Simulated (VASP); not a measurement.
# Te2O (P6/mmm) in VASP: notebook

The runs below take Te2O through relaxation of cell and atoms, single point, with PBE.

Program: VASP 6.6.1. These are calculated values, not measurements. Logs are shortened: lines on timing, memory, paths and dates and some standing lists are left out, and cuts for length are marked.

## Step 1: The cell of the first run

It takes space group P6/mmm (No. 191, hexagonal). Conventional cell: a = 5.054 Å, b = 5.054 Å, c = 3.511 Å, α = 90.00°, β = 90.00°, γ = 120.00°. Te (site symmetry -6m2) has 5 Te at 2.92 to 3.51 Å and 6 O at 3.41 Å within 3.8 Å. Within 4.5 Å of O (site symmetry 6/mmm) lie 12 Te at 3.41 Å and 2 O at 3.51 Å.

The cell was generated, and may not be a known phase.

## Step 2: Relaxation of cell and atoms, PBE

Contents of INCAR:

```
SYSTEM = Te2O
ALGO = Normal ; EDIFF = 1E-7
EDIFFG = -0.04 ; ENCUT = 600
GGA = PE ; GGA_COMPAT = .FALSE.
IBRION = 2 ; ISIF = 3
ISMEAR = 0 ; LASPH = .TRUE.
LCHARG = .FALSE. ; LREAL = .FALSE.
LWAVE = .FALSE. ; NELM = 120
NELMIN = 4 ; NSW = 90
PREC = Accurate ; SIGMA = 0.1
```

Contents of KPOINTS:

```
k-points
0
G
  6 6 6
  0 0 0
```

Contents of POSCAR:

```
Te2O
1.0
    5.0543040500      0.0000000000      0.0000000000
   -2.5271520200      4.3771557100      0.0000000000
    0.0000000000      0.0000000000      3.5110172100
Te O
2 1
Direct
    0.3333333300      0.6666666700      0.5000000000
    0.6666666700      0.3333333300      0.5000000000
    0.0000000000      0.0000000000      0.0000000000
```

Potentials or basis: VASP PAW PBE potentials, release 64 (Te, O).

On the command line:

```sh
$ cat potpaw_PBE.64/Te/POTCAR potpaw_PBE.64/O/POTCAR > POTCAR
$ mpirun -np 1 vasp_std > vasp.out
```

OUTCAR:

```text
SYSTEM = Te2O
   EDIFF = 1E-7
   EDIFFG = -0.04
   ENCUT = 600
   GGA = PE
   IBRION = 2
   ISIF = 3
   ISMEAR = 0
   LASPH = .TRUE.
   LREAL = .FALSE.
   NELM = 120
   NELMIN = 4
   NSW = 90
   PREC = Accurate

 ion  position               nearest neighbor table
   1  0.333  0.667  0.500-   2 2.92   2 2.92   2 2.92
   2  0.667  0.333  0.500-   1 2.92   1 2.92   1 2.92
   3  0.000  0.000  0.000-

  LATTYP: Found a hexagonal cell.
 ALAT       =     5.0543040500
 C/A-ratio  =     0.6946588838

  Lattice vectors:

 A1 = (   5.0543040500,   0.0000000000,   0.0000000000)
 A2 = (  -2.5271520200,   4.3771557100,   0.0000000000)
 A3 = (   0.0000000000,   0.0000000000,   3.5110172100)

Analysis of symmetry for initial positions (statically):
=====================================================================
 Subroutine PRICEL returns:
 Original cell was already a primitive cell.

 Routine SETGRP: Setting up the symmetry group for a
 hexagonal supercell.

 Subroutine GETGRP returns: Found 24 space group operations
 (whereof 24 operations were pure point group operations)
 out of a pool of 24 trial point group operations.

The static configuration has the point symmetry D_6h.

Analysis of symmetry for dynamics (positions and initial velocities):
=====================================================================
 Subroutine PRICEL returns:
 Original cell was already a primitive cell.

 Routine SETGRP: Setting up the symmetry group for a
 hexagonal supercell.

 Subroutine GETGRP returns: Found 24 space group operations
 (whereof 24 operations were pure point group operations)
 out of a pool of 24 trial point group operations.

The dynamic configuration has the point symmetry D_6h.

 Subroutine INISYM returns: Found 24 space group operations
 (whereof 24 operations are pure point group operations),
 and found     1 'primitive' translations

----------------------------------------------------------------------------------------

                                     Primitive cell

  volume of cell :      77.6759

  direct lattice vectors                    reciprocal lattice vectors
     5.054304050  0.000000000  0.000000000     0.197851176  0.114229429  0.000000000
    -2.527152020  4.377155710  0.000000000     0.000000000  0.228458859  0.000000000
     0.000000000  0.000000000  3.511017210     0.000000000  0.000000000  0.284817744

  length of vectors
     5.054304050  5.054304051  3.511017210     0.228458859  0.228458859  0.284817744

  position of ions in fractional coordinates (direct lattice)
     0.333333330  0.666666670  0.500000000
     0.666666670  0.333333330  0.500000000
     0.000000000  0.000000000  0.000000000

  ion indices of the primitive-cell ions
   primitive index   ion index
                 1           1
                 2           2
                 3           3

----------------------------------------------------------------------------------------

 KPOINTS: k-points

Automatic generation of k-mesh.
 Grid dimensions read from file:
 generate k-points for:    6    6    6

 Generating k-lattice:

  Cartesian coordinates                     Fractional coordinates (reciprocal lattice)
     0.032975196  0.019038238  0.000000000     0.166666667  0.000000000  0.000000000
     0.000000000  0.038076477  0.000000000     0.000000000  0.166666667  0.000000000
     0.000000000  0.000000000  0.047469624     0.000000000  0.000000000  0.166666667

  Length of vectors
     0.038076477  0.038076477  0.047469624

  Shift w.r.t. Gamma in fractional coordinates (k-lattice)
     0.000000000  0.000000000  0.000000000

 Subroutine IBZKPT returns following result:
 ===========================================

 Found     28 irreducible k-points:

 Following reciprocal coordinates:
            Coordinates               Weight
  0.000000  0.000000  0.000000      1.000000
  0.166667  0.000000  0.000000      6.000000
  0.333333  0.000000  0.000000      6.000000
  0.500000  0.000000  0.000000      3.000000
  0.166667  0.166667  0.000000      6.000000
  0.333333  0.166667  0.000000     12.000000
[... 16 lines left out ...]
  0.166667  0.000000  0.500000      6.000000
  0.333333  0.000000  0.500000      6.000000
 [... further k-points ...]
   k-points           NKPTS =     28   k-points in BZ     NKDIM =     28   number of bands    NBANDS=     13
   number of dos      NEDOS =    301   number of ions     NIONS =      3
   total plane-waves  NPLWV =  44800
   dimension x,y,z NGX =    40 NGY =   40 NGZ =   28
   dimension x,y,z NGXF=    80 NGYF=   80 NGZF=   56
   ions per type =               2   1
   NGX,Y,Z   is equivalent  to a cutoff of  13.16, 13.16, 13.26 a.u.
   NGXF,Y,Z  is equivalent  to a cutoff of  26.31, 26.31, 26.52 a.u.
 SYSTEM =  Te2O
   PREC   = accura    normal or accurate (medium, high low for compatibility)
   ISTART =      0    job   : 0-new  1-cont  2-samecut
   ICHARG =      2    charge: 1-file 2-atom 10-const
   ISPIN  =      1    spin polarized calculation?
   LNONCOLLINEAR =      F non collinear calculations
   LSORBIT =      F    spin-orbit coupling
   LASPH  =      T    aspherical Exc in radial PAW
   ENCUT  =  600.0 eV  44.10 Ry    6.64 a.u.  10.09 10.09  7.01*2*pi/ulx,y,z
   NELM   =    120;   NELMIN=  4; NELMDL= -5     # of ELM steps
   EDIFF  = 0.1E-06   stopping-criterion for ELM
   LREAL  =      F    real-space projection
   EDIFFG = -.4E-01   stopping-criterion for IOM
   NSW    =     90    number of steps for IOM
   IBRION =      2    ionic relax: 0-MD 1-quasi-New 2-CG
   NFREE  =      1    steps in history (QN), initial steepest desc. (CG)
   ISIF   =      3    stress and relaxation
   ISYM   =      2    0-nonsym 1-usesym 2-fastsym
   POTIM  = 0.5000    time-step for ionic-motion
   TEBEG  =    0.0;   TEEND  =   0.0 temperature during run
   PSTRESS=    0.0 pullay stress
   NELECT =      18.0000    total number of electrons
   NUPDOWN=      -1.0000    fix difference up-down
   EMIN   =  10.00;   EMAX   =-10.00  energy-range for DOS
   EFERMI =   0.00;   METHOD = LEGACY
   ISMEAR =     0;   SIGMA  =   0.10  broadening in eV -4-tet -1-fermi 0-gaus
   EFERMI_NEDOS =   21; number of points for ismear=-14 and -15
   IALGO  =     38    algorithm
   IMIX   =      4    mixing-type and parameters
     AMIX     =   0.40;   BMIX     =  1.00
     AMIX_MAG =   1.60;   BMIX_MAG =  1.00
  volume/ion in A,a.u.               =      25.89       174.73
  Fermi-wavevector in a.u.,A,eV,Ry     =   1.005550  1.900213 13.757263  1.011130
  Thomas-Fermi vector in A             =   2.138236
   LORBIT       =      0    0 simple, 1 ext, 2 COOP (PROOUT), +10 PAW based schemes
   GGA     = PE    functional components
   LHFCALC =     F    Hartree Fock is set to
   AEXX    =    0.0000 exact exchange contribution
   IVDW    =     0    specifies the selected vdW correction
   LEPSILON=     F    determine dielectric tensor
   LRPA    =     F    only Hartree local field effects (RPA)
 conjugate gradient relaxation of ions
 non-spin polarized calculation
 Gauss-broadening in eV      SIGMA  =   0.10
  energy-cutoff  :      600.00
  volume of cell :       77.68
 maximum number of plane-waves:      2634
   NGX = 21   NGY = 21   NGZ = 15

--------------------------------------- Ionic step        1  -------------------------------------------

 number of electron      18.0000002 magnetization

 Free energy of the ion-electron system (eV)
  ---------------------------------------------------
  ext. energy  EPLUGINS =         0.00000000
  ---------------------------------------------------
  free energy    TOTEN  =        -9.04909432 eV

  energy without entropy =       -9.02542790  energy(sigma->0) =       -9.03726111

 E-fermi :   4.6351     XC(G=0):  -9.3354

 val. band max:        4.6326277115   @ k =   0.3333   0.0000   0.3333
 cond. band min:       4.6826887947   @ k =   0.3333   0.1667   0.1667
 fundamental gap:      0.0500610832
 Fermi energy:         4.6351323546

 k-point     1 :       0.0000    0.0000    0.0000
  band No.  band energies     occupation
      1     -10.7736      2.00000
      2      -8.4927      2.00000
      3      -4.4323      2.00000
      4       0.3886      2.00000
      5       0.3886      2.00000
      6       2.8382      2.00000
      7       2.8382      2.00000
      8       3.6798      2.00000
      9       5.2732      0.00000
     10       6.4404      0.00000
     11       6.4404      0.00000
     12       7.5703      0.00000
     13      10.0908      0.00000
[... 353 lines left out ...]
 k-point    24 :       0.3333    0.0000    0.5000
  band No.  band energies     occupation
      1     -10.5148      2.00000
      2      -7.3073      2.00000
      3      -5.0328      2.00000
      4       0.1610      2.00000
      5       0.6534      2.00000
      6       1.9807      2.00000
      7       2.1487      2.00000
      8       3.8030      2.00000
      9       4.0329      2.00000
     10       4.4589      1.98731
     11       6.6034      0.00000
     12       7.1410      0.00000
     13      10.1198      0.00000

 [... further k-points ...]

------------------------ aborting loop because EDIFF is reached ----------------------------------------

  FORCE on cell =-STRESS in cart. coord.  units (eV):
  Direction    XX          YY          ZZ          XY          YZ          ZX
  --------------------------------------------------------------------------------------
  -------------------------------------------------------------------------------------
  Total       -2.2711784     -2.2711784     -4.3521352     -0.0000000     -0.0000000      0.0000000
  in kB      -46.8463228    -46.8463229    -89.7690534     -0.0000001     -0.0000000      0.0000000
  external PRESSURE =     -61.1538997 kB  Pullay stress =       0.0000000 kB
[... 170 lines left out ...]
  energy  without entropy=       -9.3918044867  energy(sigma->0) =       -9.40010644

--------------------------------------- Ionic step        6  -------------------------------------------

 number of electron      17.9999996 magnetization

 Free energy of the ion-electron system (eV)
  ---------------------------------------------------
  ext. energy  EPLUGINS =         0.00000000
  ---------------------------------------------------
  free energy    TOTEN  =        -9.40948557 eV

  energy without entropy =       -9.39230351  energy(sigma->0) =       -9.40089454

 E-fermi :   6.6372     XC(G=0): -10.0982

 val. band max:        6.6070755262   @ k =   0.3333   0.3333   0.0000
 cond. band min:       6.6923396791   @ k =   0.3333   0.1667   0.1667
 fundamental gap:      0.0852641529
 Fermi energy:         6.6372066264

 k-point     1 :       0.0000    0.0000    0.0000
  band No.  band energies     occupation
      1      -9.3117      2.00000
      2      -7.1879      2.00000
      3      -2.9358      2.00000
      4       1.6108      2.00000
      5       1.6108      2.00000
      6       4.0835      2.00000
      7       4.0835      2.00000
      8       6.1902      2.00000
      9       8.1768      0.00000
     10       8.7452      0.00000
     11       8.7452      0.00000
     12      11.2916      0.00000
     13      12.6408      0.00000
[... 353 lines left out ...]
 k-point    24 :       0.3333    0.0000    0.5000
  band No.  band energies     occupation
      1      -8.6481      2.00000
      2      -5.4258      2.00000
      3      -2.8486      2.00000
      4       0.8036      2.00000
      5       2.4696      2.00000
      6       2.8854      2.00000
      7       3.8224      2.00000
      8       5.4778      2.00000
      9       6.0106      2.00000
     10       6.2346      2.00000
     11       9.1285      0.00000
     12       9.5437      0.00000
     13      11.5081      0.00000

 [... further k-points ...]

------------------------ aborting loop because EDIFF is reached ----------------------------------------

  FORCE on cell =-STRESS in cart. coord.  units (eV):
  Direction    XX          YY          ZZ          XY          YZ          ZX
  --------------------------------------------------------------------------------------
  -------------------------------------------------------------------------------------
  Total       -0.0734518     -0.0734518     -0.1163824     -0.0000000      0.0000000     -0.0000000
  in kB       -1.7864063     -1.7864063     -2.8305109     -0.0000000      0.0000000     -0.0000000
  external PRESSURE =      -2.1344412 kB  Pullay stress =       0.0000000 kB
[... 18 lines left out ...]
  FREE ENERGIE OF THE ION-ELECTRON SYSTEM (eV)
  ---------------------------------------------------
  free  energy   TOTEN  =        -9.4094855688 eV

  energy  without entropy=       -9.3923035054  energy(sigma->0) =       -9.40089454

 reached required accuracy - stopping structural energy minimisation
```

It took 2.3 min on 1 thread of Intel Xeon (Emerald Rapids), shared host; peak memory 0.23 GiB.

What came out:

- Free energy: -9.4095 eV
- Relaxed volume: 21.96 Å³/atom
- Relaxed cell: a = 4.917 Å, b = 4.917 Å, c = 3.146 Å, α = 90.00°, β = 90.00°, γ = 120.00°
- Space group after relaxing (to 0.1 Å): P6/mmm (No. 191)
- Energy gained by relaxing: 120.1 meV/atom
- Ionic steps: 6
- Pressure after relaxing: -0.2 GPa
- Band gap on the k mesh: zero (bands 9 and 10 overlap by 2.56 eV)

Stress tensor (GPa, compression positive):
```
-0.18  0.00  0.00
 0.00 -0.18  0.00
 0.00  0.00 -0.28
```

The path:
```csv
step,energy change (eV),largest force (eV/Å),pressure (GPa),volume (Å³)
1,0.0000,0.0000,-6.12,77.68
2,-0.3127,0.0000,-0.53,67.06
3,-0.3223,0.0000,0.95,65.44
4,-0.3564,0.0000,0.73,64.90
5,-0.3593,0.0000,0.66,65.03
6,-0.3604,0.0000,-0.21,65.88
```

Final structure:
```
Te O
1.0
     4.91719    0.00000    0.00000
    -2.45859    4.25841    0.00000
     0.00000    0.00000    3.14608
Te O
2 1
Direct
  0.33333 0.66667 0.50000
  0.66667 0.33333 0.50000
  0.00000 0.00000 0.00000
```

Caveat: the volume moved by over 15 % at a fixed basis, so the end points are rough; spin-orbit coupling is left out, which moves the levels of the heavy elements.

## Step 3: Single point, PBE

This run uses another cell than the first one, of 21.91 Å³/atom.

Contents of INCAR:

```
  ALGO = Normal
  EDIFF = 1E-6
  ENCUT = 520
  GGA = PE
  ISIF = 2
  ISMEAR = 0
  LASPH = True
  LCHARG = False
  LREAL = False
  LWAVE = False
  NBANDS = 16
  NELM = 60
  PREC = Accurate
  SIGMA = 0.1
```

Contents of KPOINTS:

```
k-points
0
Gamma
  12 12 14
```

Contents of POSCAR:

```
Te2O
1.0
    4.9362683373      0.0000000000      0.0000000000
   -2.4681341687      4.2749337800      0.0000000000
    0.0000000000      0.0000000000      3.1148487053
Te O
2 1
Direct
    0.3333333333      0.6666666667      0.5000000000
    0.6666666667      0.3333333333      0.5000000000
    0.0000000000      0.0000000000      0.0000000000
```

Potentials or basis: VASP PAW PBE potentials, release 64 (Te, O).

On the command line:

```sh
$ cat potpaw_PBE.64/Te/POTCAR potpaw_PBE.64/O/POTCAR > POTCAR
$ mpirun -np 1 vasp_std > vasp.out
```

Run time: 79 s. Hardware: 1 thread of Intel Xeon 8481C, shared host; peak memory 0.29 GiB.

The run converged. Its results:

| Quantity | Value |
| --- | --- |
| Free energy | -9.4041 eV |
| Pressure | -0.1 GPa |
| Band gap on the k mesh | zero (bands 9 and 10 overlap by 2.83 eV) |

Levels at points of the mesh, in eV from the Fermi level:
```tsv
k point	band 5	band 6	band 7	band 8	band 9	band 10	band 11	band 12	band 13	band 14
(0.00, 0.00, 0.00)	-5.08	-2.61	-2.61	-0.35	1.67	2.06	2.06	4.78	6.10	9.02
(0.50, 0.00, 0.00)	-3.10	-0.96	-0.43	-0.02	1.15	2.05	2.07	3.26	6.59	7.66
(0.00, 0.00, 0.50)	-3.61	-3.61	-2.77	-1.34	-1.02	-1.02	1.10	1.10	4.35	4.35
(0.50, 0.00, 0.50)	-4.35	-4.26	-2.93	-1.21	-0.16	0.19	2.55	3.69	4.91	5.69
```

Caveat: spin-orbit coupling is left out, which moves the levels of the heavy elements.

[end of part 1 of 2]

The gap in the log of VASP goes by the Fermi energy; the results here count the filled bands.